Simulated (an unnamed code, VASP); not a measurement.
# WS2: VASP beside the unnamed code

```
W S
1.0
     3.05230    0.00000    0.00000
    -1.52615    2.64337    0.00000
     0.00000    0.00000   11.54153
W S
2 4
Direct
  0.33333 0.66667 0.74994
  0.66667 0.33333 0.25006
  0.33333 0.66667 0.11444
  0.66667 0.33333 0.61433
  0.33333 0.66667 0.38567
  0.66667 0.33333 0.88556
```

Change from the starting cell: equal strain along all axes, cell held, atoms relaxed: -2.0 %.

Alike in both runs: task relaxation of the atoms; functional PBEsol; dispersion D3(BJ); k mesh 12 × 12 × 4; occupations gaussian, width 0.02 eV; no spin polarisation.

```csv
,VASP,unnamed code
version,VASP 6.6.1,unnamed code
potentials or method,"VASP PAW PBE potentials, release 64 (W_sv, S)","scalar-relativistic, plane waves, PAW"
plane-wave cutoff (eV),520,420
valence electrons in the cell,52,52
```

The unnamed code gave:

- gap on the k mesh at the Fermi level, each at its own relaxed structure (eV): 0.48

**Question.** Estimate VASP's values.

**Answer.** gap on the k mesh at the Fermi level, each at its own relaxed structure (eV): 0.50.

VASP's potentials were made for PBE, not for PBEsol. The unnamed code's warnings: stress scf threshold loose.

Spin-orbit coupling is off throughout.

How long it took:

|  | VASP | unnamed code |
| --- | --- | --- |
| wall time | not given | 17 s |
| run on | 2 cores (one MPI rank each) | 1 thread |
| processor | Intel Xeon 6975P-C (Granite Rapids) | Intel Xeon 6975P-C (Granite Rapids) |
| launch command | `mpirun -np 2 vasp_std > vasp.out` | `dft run input.yaml --threads 1 --pin off --max-ram 2560MiB --backend cpu --events-out ev --progress --plain --runs-dir out` |

Each time is that of a single run on a host shared with other jobs, which can slow it. The unnamed code's time covers its whole relaxation, of 4 steps. The unnamed code was a development build.
